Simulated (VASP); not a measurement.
Set up this calculation in VASP 6.6.1, as the native input.

| Property | Result |
| --- | --- |
| Task | single point |
| Functional | r2SCAN |
| Potentials or basis | VASP PAW PBE potentials, release 64 (Cd, Se) |
| Cutoff | 550 eV |
| k mesh | 12 × 12 × 4 |
| Occupations | gaussian, width 0.01 eV |
| Spin | no spin polarisation |
| Dipole correction | no |
| Further INCAR settings | ALGO = Normal; EDIFF = 1e-06; NBANDS = 26 |

Crystal: CdSe.

```xyz
4
Lattice="4.3407 0.0000 0.0000 -2.1704 3.7592 0.0000 0.0000 0.0000 7.0767" Properties=species:S:1:pos:R:3 pbc="T T T"
Cd    0.0000    2.5061    0.0320
Cd    2.1704    1.2531    3.5703
Se    0.0000    2.5061    2.6925
Se    2.1704    1.2531    6.2308
```

The input as run:

POSCAR

```
CdSe
1.0
    4.3407184391      0.0000000000      0.0000000000
   -2.1703592196      3.7591724389      0.0000000000
    0.0000000000      0.0000000000      7.0766648648
Cd Se
2 2
Direct
    0.3333333333      0.6666666667      0.0045236757
    0.6666666667      0.3333333333      0.5045236757
    0.3333333333      0.6666666667      0.3804763243
    0.6666666667      0.3333333333      0.8804763243
```

INCAR.step1

```
ALGO = Normal ; EDIFF = 1E-5
ENCUT = 550 ; GGA = PE
GGA_COMPAT = False ; ISMEAR = 0
LASPH = True ; LCHARG = False
LREAL = False ; LWAVE = True
NBANDS = 26 ; NELM = 120
PREC = Accurate ; SIGMA = 0.01
```

INCAR.step2

```
ALGO = Normal ; EDIFF = 1E-6
ENCUT = 550 ; GGA_COMPAT = False
ISIF = 2 ; ISMEAR = 0
ISTART = 1 ; LASPH = True
LCHARG = True ; LELF = True
LMIXTAU = True ; LREAL = False
LVHAR = True ; LWAVE = False
METAGGA = R2SCAN ; NBANDS = 26
NELM = 120 ; PREC = Accurate
SIGMA = 0.01
```

KPOINTS

```
k-points
0
Gamma
  12 12 4
```

Potentials or basis: VASP PAW PBE potentials, release 64 (Cd, Se).

Command:

```bash
$ cat potpaw_PBE.64/Cd/POTCAR potpaw_PBE.64/Se/POTCAR > POTCAR
$ cp INCAR.step1 INCAR
$ mpirun -np 1 vasp_std > vasp.out
$ cp INCAR.step2 INCAR
$ mpirun -np 1 vasp_std > vasp.out
```

Results of the run:

The pressure is 0.2 GPa and the band gap on the k mesh is 1.09 eV.

Caveat: the PAW data sets were made with another functional, which shifts forces and pressure a little.

It took 17 min on 1 thread of Oxide Virtual Turin-like Processor (shared host), peak memory 0.34 GiB.
